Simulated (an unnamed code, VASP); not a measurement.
## SnO3: VASP beside the unnamed code

```
Sn O
1.0
     3.54930    0.00000    0.00000
     0.00000    3.87649    0.00000
     0.00000    0.00000    4.03737
Sn O
1 3
Direct
  0.00000 0.50000 0.50000
  0.50000 0.50000 0.81995
  0.50000 0.50000 0.18005
  0.00000 0.00000 0.50000
```

Alike in both runs: functional PBE; k mesh 10 × 10 × 10; occupations gaussian, width 0.1 eV; no spin polarisation.

The unnamed code relaxed the structure, and its values are those at the end. VASP's run is a single point on that final structure, the one shown.

```csv
,VASP,unnamed code
version,VASP 6.6.1,unnamed code
potentials or method,"VASP PAW PBE potentials, release 64 (Sn_d, O)","scalar-relativistic, plane waves, PAW"
plane-wave cutoff (eV),520,420
valence electrons in the cell,32,32
```

The unnamed code gave:

| Property | Result |
| --- | --- |
| gap on the k mesh at the Fermi level (eV) | none |
| pressure (GPa) | 0.0 |
| rms of the force components (eV/Å) | 0.000 |

Problem. What did VASP give for the same quantities?

Solution. gap on the k mesh at the Fermi level (eV): none; pressure (GPa): 0.5; rms of the force components (eV/Å): 0.062.

A gap of «none» marks a metal or a gap that the smearing closes.

Run times:

- unnamed code: 43 s of wall time on 1 thread of an Intel Xeon 6975P-C (Granite Rapids), started by `dft run input.yaml --threads 1 --pin off --max-ram 2560MiB --backend cpu --events-out ev --progress --plain --runs-dir out`.

Each run was timed once on a shared host, so it is rough. The unnamed code's time covers its whole relaxation, of 7 steps. The unnamed code was a development build. These times show the scale of the cost.
